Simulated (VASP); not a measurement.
A run of VASP 6.6.1:

The input INCAR:

```
PREC = Accurate
ENCUT = 400
EDIFF = 1E-6
ISMEAR = -1
SIGMA = 0.01
LREAL = Auto
LASPH = T
NELM = 120
ALGO = Normal
ISIF = 2
LWAVE = F
LCHARG = T
GGA = PE
LELF = T
LVHAR = T
NBANDS = 262
GGA_COMPAT = F
```

KPOINTS

```
regular mesh
0
Gamma
  1 1 1
```

Contents of POSCAR:

```
TiMo17S35
1.0
    9.3669868000      0.0000000800      0.0000000000
   -4.6834934700      8.1120484800      0.0000000000
    0.0000000000      0.0000000000     12.0827026900
Mo S Ti
17 35 1
Direct
    0.2226565817      0.1115184162      0.2496100993
    0.1109786125      0.2274014489      0.7465242645
    0.2223633547      0.4445624761      0.2497584849
    0.1109769564      0.5502689768      0.7465120554
    0.2226576491      0.7778983006      0.2496102215
    0.1107376059      0.8887131233      0.7521741860
    0.5558991129      0.1113314972      0.2488559398
    0.4429765782      0.2233277415      0.7514000711
    0.5557312698      0.4444230059      0.2493967444
    0.5557287001      0.7780693364      0.2493941604
    0.4429761088      0.8863442184      0.7513956191
    0.8889292463      0.1113352723      0.2494861284
    0.7798124537      0.2232561109      0.7502861616
    0.8889269222      0.4443530631      0.2494894550
    0.7787841042      0.5543948828      0.7530449179
    0.8889894906      0.7778758843      0.2495050794
    0.7787692704      0.8910758574      0.7530405676
    0.2204130040      0.1102831900      0.6223642945
    0.1112237075      0.2224627377      0.3787491895
    0.2217129631      0.1181097545      0.8782768568
    0.1114421661      0.2226901962      0.1203097869
    0.1112279389      0.5555238895      0.3787492503
    0.2238171750      0.4452472943      0.6190550160
    0.1114375618      0.5555079853      0.1203126690
    0.2204218889      0.7768317516      0.6223560991
    0.1113448382      0.8890522665      0.3786791715
    0.2217146140      0.7702823362      0.8782740180
    0.1114720072      0.8891163007      0.1206319561
    0.5536945000      0.1101987302      0.6237758390
    0.4451618836      0.2224572731      0.3785090258
    0.5550093902      0.1108599768      0.8783852872
    0.4445575657      0.2226542158      0.1200899830
    0.5577531963      0.4463942596      0.6221264435
    0.4447386855      0.5557516886      0.3784381274
    0.5513726112      0.4451690865      0.8787253722
    0.4442070798      0.5554853884      0.1202095369
    0.5577438174      0.7780462541      0.6221250802
    0.4451634598      0.8894680880      0.3785076794
    0.5513581679      0.7728881548      0.8787182248
    0.4445562360      0.8886684762      0.1200882056
    0.8892632230      0.1104080552      0.6213407145
    0.7775386126      0.2221496419      0.3785152991
    0.8955630867      0.1201625262      0.8791811776
    0.7783367643      0.2225496613      0.1200707242
    0.8892596547      0.4455484526      0.6213375666
    0.7778153228      0.5554150349      0.3786741503
    0.8955835685      0.4421035385      0.8791766299
    0.7779143828      0.5555069072      0.1203400433
    0.8885735328      0.7776379208      0.6254624448
    0.7778165532      0.8891638420      0.3786713391
    0.8889464427      0.7778246756      0.8810410396
    0.7779148246      0.8891691509      0.1203370371
    0.4416931489      0.5541785232      0.7462926647
```

Potentials or basis: VASP PAW PBE potentials, release 64 (Mo_sv, S, Ti_sv).

The run is started by

```console
$ cat potpaw_PBE.64/Mo_sv/POTCAR potpaw_PBE.64/S/POTCAR potpaw_PBE.64/Ti_sv/POTCAR > POTCAR
$ mpirun -np 1 vasp_gam > vasp.out
```

Hardware: 1 thread of Intel(R) Xeon(R) Platinum 8375C CPU @ 2.90GHz (Ice Lake) (shared host).

Q: How long does it take, and how much memory?

A: It took 7.4 min on 1 thread of Intel(R) Xeon(R) Platinum 8375C CPU @ 2.90GHz (Ice Lake), on a shared host, peak memory 0.71 GiB. Counts: scf iterations 21, k points 1.
